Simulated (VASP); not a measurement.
# Ba (P6_3/mmc) in VASP: notebook, part 2 of 2

VASP 6.6.1. Earlier steps stand in the parts before.

### Step 4. Single point, PBE

This run uses another cell than the first one.

File INCAR:

```
SYSTEM = Ba
  PREC = Accurate
  ENCUT = 520
  EDIFF = 1E-6
  ISMEAR = 0
  SIGMA = 0.1
  LREAL = .FALSE.
  LASPH = .TRUE.
  NELM = 80
  ALGO = Normal
  ISIF = 2
  LWAVE = .FALSE.
  LCHARG = .FALSE.
  GGA = PE
  NBANDS = 28
```

File KPOINTS:

```
regular mesh
0
G
  6 6 2
  0 0 0
```

File POSCAR:

```
Ba
1.0
    4.9162652567      0.0000000000      0.0000000000
   -2.4581326283      4.2576106040      0.0000000000
    0.0000000000      0.0000000000     13.3898281381
Ba
4
Direct
    0.0000000000      0.0000000000      0.2500000000
    0.0000000000      0.0000000000      0.7500000000
    0.3333333333      0.6666666667      0.7500000000
    0.6666666667      0.3333333333      0.2500000000
```

Potentials or basis: VASP PAW PBE potentials, release 64 (Ba_sv).

Started as:

```console
$ cat potpaw_PBE.64/Ba_sv/POTCAR > POTCAR
$ mpirun -np 1 vasp_std > vasp.out
```

OUTCAR:

```text
SYSTEM = Ba
   PREC = Accurate
   ENCUT = 520
   EDIFF = 1E-6
   ISMEAR = 0
   LREAL = .FALSE.
   LASPH = .TRUE.
   NELM = 80
   ISIF = 2
   GGA = PE

 ion  position               nearest neighbor table
   1  0.000  0.000  0.250-   4 2.84   4 2.84   4 2.84
   2  0.000  0.000  0.750-   3 2.84   3 2.84   3 2.84
   3  0.333  0.667  0.750-   2 2.84   2 2.84   2 2.84
   4  0.667  0.333  0.250-   1 2.84   1 2.84   1 2.84

  LATTYP: Found a hexagonal cell.
 ALAT       =     4.9162652567
 C/A-ratio  =     2.7235772358

  Lattice vectors:
[... 619 lines left out ...]
  Direction    XX          YY          ZZ          XY          YZ          ZX
  --------------------------------------------------------------------------------------
  -------------------------------------------------------------------------------------
  Total       20.1869958     20.1869958     -1.7429451      0.0000000      0.0000000      0.0000000
  in kB      115.4000578    115.4000578     -9.9636404      0.0000000      0.0000000      0.0000000
  external PRESSURE =      73.6121584 kB  Pullay stress =       0.0000000 kB

 VOLUME and BASIS-vectors are now :
 -----------------------------------------------------------------------------
  energy-cutoff  :      520.00
  volume of cell :      280.27
      direct lattice vectors                 reciprocal lattice vectors
     4.916265257  0.000000000  0.000000000     0.203406437  0.117436761  0.000000000
    -2.458132628  4.257610604  0.000000000     0.000000000  0.234873523  0.000000000
     0.000000000  0.000000000 13.389828138     0.000000000  0.000000000  0.074683558

 POSITION                                       TOTAL-FORCE (eV/Angst)
 -----------------------------------------------------------------------------------
      0.00000      0.00000      3.34746        -0.000000      0.000000      0.000000
      0.00000      0.00000     10.04237         0.000000     -0.000000      0.000000
     -0.00000      2.83841     10.04237        -0.000000      0.000000     -0.000000
      2.45813      1.41920      3.34746         0.000000     -0.000000      0.000000
 -----------------------------------------------------------------------------------
    total drift:                                0.000000     -0.000000      0.000000

  FREE ENERGIE OF THE ION-ELECTRON SYSTEM (eV)
  ---------------------------------------------------
  free  energy   TOTEN  =         1.4341742815 eV

  energy  without entropy=        1.4754047002  energy(sigma->0) =        1.45478949
```

OSZICAR:

```text
N       E                     dE             d eps       ncg     rms          rms(c)
DAV:   1     0.398560186599E+03    0.39856E+03   -0.16325E+04   784   0.116E+03
DAV:   2     0.356845823704E+02   -0.36288E+03   -0.35473E+03  1252   0.255E+02
DAV:   3    -0.114033590872E+00   -0.35799E+02   -0.35145E+02  1132   0.849E+01
DAV:   4    -0.173459301466E+01   -0.16206E+01   -0.16009E+01  1240   0.157E+01
DAV:   5    -0.178280524053E+01   -0.48212E-01   -0.47830E-01  1076   0.233E+00    0.160E+01
DAV:   6     0.602892420311E+00    0.23857E+01   -0.28171E+00   916   0.475E+00    0.956E+00
DAV:   7     0.141361053728E+01    0.81072E+00   -0.47716E+00   984   0.605E+00    0.973E-01
DAV:   8     0.143929413500E+01    0.25684E-01   -0.42589E-01   916   0.195E+00    0.672E-01
DAV:   9     0.143643551167E+01   -0.28586E-02   -0.16440E-02  1080   0.545E-01    0.171E-01
DAV:  10     0.143649477568E+01    0.59264E-04   -0.34288E-03  1000   0.200E-01    0.230E-01
DAV:  11     0.143440543518E+01   -0.20893E-02   -0.78070E-03   888   0.312E-01    0.551E-02
DAV:  12     0.143424194037E+01   -0.16349E-03   -0.55942E-04  1064   0.778E-02    0.361E-02
DAV:  13     0.143417929583E+01   -0.62645E-04   -0.13391E-04   904   0.418E-02    0.118E-02
DAV:  14     0.143417631413E+01   -0.29817E-05   -0.75282E-06   952   0.131E-02    0.542E-03
DAV:  15     0.143417443666E+01   -0.18775E-05   -0.41743E-06   680   0.597E-03    0.734E-04
DAV:  16     0.143417428152E+01   -0.15514E-06   -0.22362E-07   636   0.172E-03
   1 F= 0.14341743E+01 E0= 0.14547895E+01  d E =-.412304E-01
```

stdout:

```text
POSCAR found type information on POSCAR Ba
 POSCAR found :  1 types and       4 ions
 scaLAPACK will be used
 LDA part: xc-table for (Slater+PW92), standard interpolation
 POSCAR, INCAR and KPOINTS ok, starting setup
 FFT: planning ... GRIDC
 FFT: planning ... GRID_SOFT
 FFT: planning ... GRID
 WAVECAR not read
 entering main loop
```

Run time: 4.2 min. Hardware: 1 thread of Intel Xeon 8259CL, shared host; peak memory 0.42 GiB.

What came out:

| Property | Result |
| --- | --- |
| Free energy | 1.4342 eV |
| Pressure | 7.4 GPa |
| Band gap on the k mesh | zero (bands 20 and 21 overlap by 0.40 eV) |

Levels at points of the mesh, in eV from the Fermi level:
```tsv
k point	band 16	band 17	band 18	band 19	band 20	band 21	band 22	band 23	band 24	band 25
(0.00, 0.00, 0.00)	-12.75	-1.55	-0.96	-0.18	0.23	0.34	0.53	0.53	0.56	0.56
(0.50, 0.00, 0.00)	-11.93	-1.35	-1.33	-0.22	-0.18	-0.15	-0.02	0.31	0.32	0.55
(0.00, 0.00, 0.50)	-12.75	-1.30	-1.30	-0.14	-0.14	0.54	0.54	0.54	0.54	1.50
(0.50, 0.00, 0.50)	-11.93	-1.34	-1.34	-0.19	-0.19	-0.13	-0.13	0.31	0.31	0.86
```

Caveat: the stress differs along the axes, from -1 to 12 GPa; spin-orbit coupling is left out, which moves the levels of the heavy elements.

### Step 5. Relaxation of cell and atoms, PBE

File INCAR:

```
SYSTEM = Ba
  PREC = Accurate
  ENCUT = 600
  EDIFF = 1E-6
  ISMEAR = 0
  SIGMA = 0.1
  LREAL = .FALSE.
  LASPH = .TRUE.
  NELM = 60
  ALGO = Normal
  ISIF = 3
  LWAVE = .FALSE.
  LCHARG = .FALSE.
  GGA = PE
  IBRION = 2
  NSW = 90
  EDIFFG = -0.04
```

File KPOINTS:

```
regular mesh
0
G
  3 3 4
  0 0 0
```

File POSCAR:

```
Ba
1.0
    6.6248494773      0.0000000000      0.0000000000
   -3.3124247386      5.7372879436      0.0000000000
    0.0000000000      0.0000000000      6.7466445568
Ba
4
Direct
    0.0000000000      0.0000000000      0.2500000000
    0.0000000000      0.0000000000      0.7500000000
    0.3333333333      0.6666666667      0.7500000000
    0.6666666667      0.3333333333      0.2500000000
```

Potentials or basis: VASP PAW PBE potentials, release 64 (Ba_sv).

Started as:

```console
$ cat potpaw_PBE.64/Ba_sv/POTCAR > POTCAR
$ mpirun -np 1 vasp_std > vasp.out
```

OUTCAR:

```text
SYSTEM = Ba
   PREC = Accurate
   ENCUT = 600
   EDIFF = 1E-6
   ISMEAR = 0
   LREAL = .FALSE.
   LASPH = .TRUE.
   NELM = 60
   ISIF = 3
   GGA = PE
   IBRION = 2
   NSW = 90
   EDIFFG = -0.04

 ion  position               nearest neighbor table
   1  0.000  0.000  0.250-   2 3.37   2 3.37   4 3.82   4 3.82   4 3.82
   2  0.000  0.000  0.750-   1 3.37   1 3.37   3 3.82   3 3.82   3 3.82
   3  0.333  0.667  0.750-   2 3.82   2 3.82   2 3.82
   4  0.667  0.333  0.250-   1 3.82   1 3.82   1 3.82

  LATTYP: Found a hexagonal cell.
 ALAT       =     6.6248494773
 C/A-ratio  =     1.0183845806

  Lattice vectors:

 A1 = (   6.6248494773,   0.0000000000,   0.0000000000)
[... 174 lines left out ...]
  Direction    XX          YY          ZZ          XY          YZ          ZX
  --------------------------------------------------------------------------------------
  -------------------------------------------------------------------------------------
  Total        0.5512588      0.5512588      0.0519937      0.0000000     -0.0000000      0.0000000
  in kB        3.4442578      3.4442578      0.3248556      0.0000000     -0.0000000      0.0000000
  external PRESSURE =       2.4044571 kB  Pullay stress =       0.0000000 kB
[... 63 lines left out ...]
--------------------------------------- Ionic step        3  -------------------------------------------

 number of electron      40.0000002 magnetization

 Free energy of the ion-electron system (eV)
  ---------------------------------------------------
  ext. energy  EPLUGINS =         0.00000000
  ---------------------------------------------------
  free energy    TOTEN  =        -5.54706871 eV

  energy without entropy =       -5.51655468  energy(sigma->0) =       -5.53181169

 E-fermi :   1.2640     XC(G=0):  -7.1455

 val. band max:        1.2585338135   @ k =   0.0000   0.0000   0.2500
 cond. band min:       1.3086674109   @ k =   0.3333   0.0000   0.5000
 fundamental gap:      0.0501335974
 Fermi energy:         1.2639980946

 k-point     1 :       0.0000    0.0000    0.0000
  band No.  band energies     occupation
      1     -27.9084      2.00000
      2     -27.8976      2.00000
      3     -27.5978      2.00000
      4     -27.3023      2.00000
      5     -13.8505      2.00000
      6     -13.2643      2.00000
[... 263 lines left out ...]
  FREE ENERGIE OF THE ION-ELECTRON SYSTEM (eV)
  ---------------------------------------------------
  free  energy   TOTEN  =        -5.5470687076 eV

  energy  without entropy=       -5.5165546785  energy(sigma->0) =       -5.53181169

 reached required accuracy - stopping structural energy minimisation
```

It took 5 min on 1 thread of Intel Xeon 8259CL, shared host; peak memory 0.43 GiB.

Results:

* Free energy: -5.5471 eV
* Relaxed volume: 66.39 Å³/atom
* Relaxed cell: a = 6.737 Å, b = 6.737 Å, c = 6.757 Å, α = 90.00°, β = 90.00°, γ = 120.00°
* Space group after relaxing (to 0.1 Å): P6_3/mmc (No. 194)
* Energy gained by relaxing: 2.8 meV/atom
* Ionic steps: 3
* Pressure after relaxing: 0.1 GPa
* Band gap on the k mesh: zero (bands 20 and 21 overlap by 0.78 eV)

The path:
```
step  energy change (eV)  largest force (eV/Å)  pressure (GPa)  volume (Å³)
   1              0.0000                0.0000            0.24       256.43
   2             -0.0062                0.0000            0.16       260.02
   3             -0.0112                0.0000            0.05       265.58
```

Final structure:
```
Ba
1.0
     6.73662    0.00000    0.00000
    -3.36831    5.83409    0.00000
     0.00000    0.00000    6.75738
Ba
4
Direct
  0.00000 0.00000 0.25000
  0.00000 0.00000 0.75000
  0.33333 0.66667 0.75000
  0.66667 0.33333 0.25000
```

Levels at points of the mesh, in eV from the Fermi level:
```
           k point  band 16  band 17  band 18  band 19  band 20  band 21  band 22  band 23  band 24
(0.00, 0.00, 0.00)   -12.91    -2.35    -0.19    -0.19    -0.12     0.22     0.67     0.67     1.15
(0.00, 0.00, 0.50)   -13.83    -1.33    -1.33     0.30     0.30     0.30     0.30     1.42     1.42
```

Caveat: the k points lie up to 0.36 Å⁻¹ apart in the final cell, too coarse for converged energies and pressures of a metal; spin-orbit coupling is left out, which moves the levels of the heavy elements.

### Step 6. The runs side by side

| task | cell | k mesh | cutoff (eV) | gap on the mesh (eV) | pressure (GPa) |
| --- | --- | --- | --- | --- | --- |
| single point | a = 6.625, b = 6.625, c = 6.747 Å, angles 90.0, 90.0, 120.0°, 4 atoms | 3 × 3 × 4 | 520 | none | 0.2 |
| single point | a = 6.625, b = 6.625, c = 6.747 Å, angles 90.0, 90.0, 120.0°, 4 atoms | 6 × 6 × 2 | 520 | none | 0.2 |
| single point | a = 4.916, b = 4.916, c = 13.390 Å, angles 90.0, 90.0, 120.0°, 4 atoms | 6 × 6 × 2 | 520 | none | 7.4 |
| relaxation of cell and atoms | relaxed from a = 6.625, b = 6.625, c = 6.747 Å, angles 90.0, 90.0, 120.0°, 4 atoms | 3 × 3 × 4 | 600 | none | 0.1 |

Alike in all rows: level PBE; potentials or basis VASP PAW PBE potentials, release 64 (Ba_sv); no spin polarisation; smearing gaussian 0.1 eV.

Caveats: some runs use coarse meshes; spin-orbit coupling is left out, which moves the levels of the heavy elements; the stress differs along the axes, from -1 to 12 GPa (at least some runs).

Total energies depend on the potentials used, so only differences within one code and one set of settings carry meaning.

The gap in the log of VASP goes by the Fermi energy; the results here count the filled bands.